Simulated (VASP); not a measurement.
Wanted: the native input for a VASP 6.6.1 run.

```
Task                   : single point
Functional             : PBE
Potentials or basis    : VASP PAW PBE potentials, release 64 (C, O)
Cutoff                 : 520 eV
k mesh                 : 4 × 3 × 1
Occupations            : gaussian, width 0.1 eV
Spin                   : no spin polarisation
Dipole correction      : yes
Further INCAR settings : LREAL = Auto; ALGO = Normal; EDIFF = 1e-06; NBANDS = 59
```

The structure of C20O lies in POSCAR:

```
C20O
1.0
    8.5436715405      0.0000000000      0.0000000000
   -2.1359178851      8.6110540208      0.0000000000
    0.0000000000      0.0000000000     20.2788032239
C O
20 1
Direct
    0.0782061927      0.9794914374      0.1972502990
    0.5782061927      0.9794914374      0.1972502990
    0.4115395260      0.9794914374      0.1972502990
    0.9115395260      0.9794914374      0.1972502990
    0.3230790521      0.9589828748      0.2574344206
    0.8230790520      0.9589828748      0.2574344206
    0.1564123854      0.9589828748      0.2574344206
    0.6564123854      0.9589828748      0.2574344206
    0.0669022322      0.9383832545      0.3175270258
    0.5669022322      0.9383832545      0.3175270258
    0.4022890672      0.9383830569      0.3175270292
    0.9022890672      0.9383830569      0.3175270292
    0.3111132839      0.9176696404      0.3778998177
    0.8111132839      0.9176696404      0.3778998177
    0.1477212297      0.9176696493      0.3778997293
    0.6477212297      0.9176696493      0.3778997293
    0.0473700365      0.8987970040      0.4329048735
    0.5473700365      0.8987970040      0.4329048735
    0.4020265048      0.8987962851      0.4329053903
    0.9020265048      0.8987962851      0.4329053903
    0.1723700365      1.6487970040      0.3837399075
```

These files were run (other wordings do the same):

INCAR

```
SYSTEM = C20O
PREC     = Accurate       ! precision mode
ENCUT    = 520            ! plane-wave cutoff, eV
EDIFF    = 1E-6           ! SCF threshold, eV
ISMEAR   = 0              ! smearing method
SIGMA    = 0.1            ! smearing width, eV
LREAL    = Auto         
LASPH    = .True.         ! aspherical terms in the spheres
NELM     = 100            ! most SCF steps
ALGO     = Normal         ! electronic algorithm
ISIF     = 2              ! what is computed and relaxed
LWAVE    = .False.        ! write WAVECAR
LCHARG   = .False.        ! write CHGCAR
LDIPOL   = .True.       
IDIPOL   = 3            
DIPOL    = 0.5 0.5 0.320
GGA      = PE             ! functional
NBANDS   = 59             ! bands
```

KPOINTS

```
Automatic mesh
0
Gamma
  4 3 1
  0 0 0
```

Potentials or basis: VASP PAW PBE potentials, release 64 (C, O).

Command:

```bash
$ cat potpaw_PBE.64/C/POTCAR potpaw_PBE.64/O/POTCAR > POTCAR
$ mpirun -np 1 vasp_std > vasp.out
```

Results of the run:

```yaml
Largest_force: 6.857 eV/Å
Band_gap_on_the_k_mesh: zero (filled and empty bands touch)
```

Wall time 41 min on 1 thread of Intel Xeon 8259CL, with other jobs on the host, peak memory 1.4 GiB.
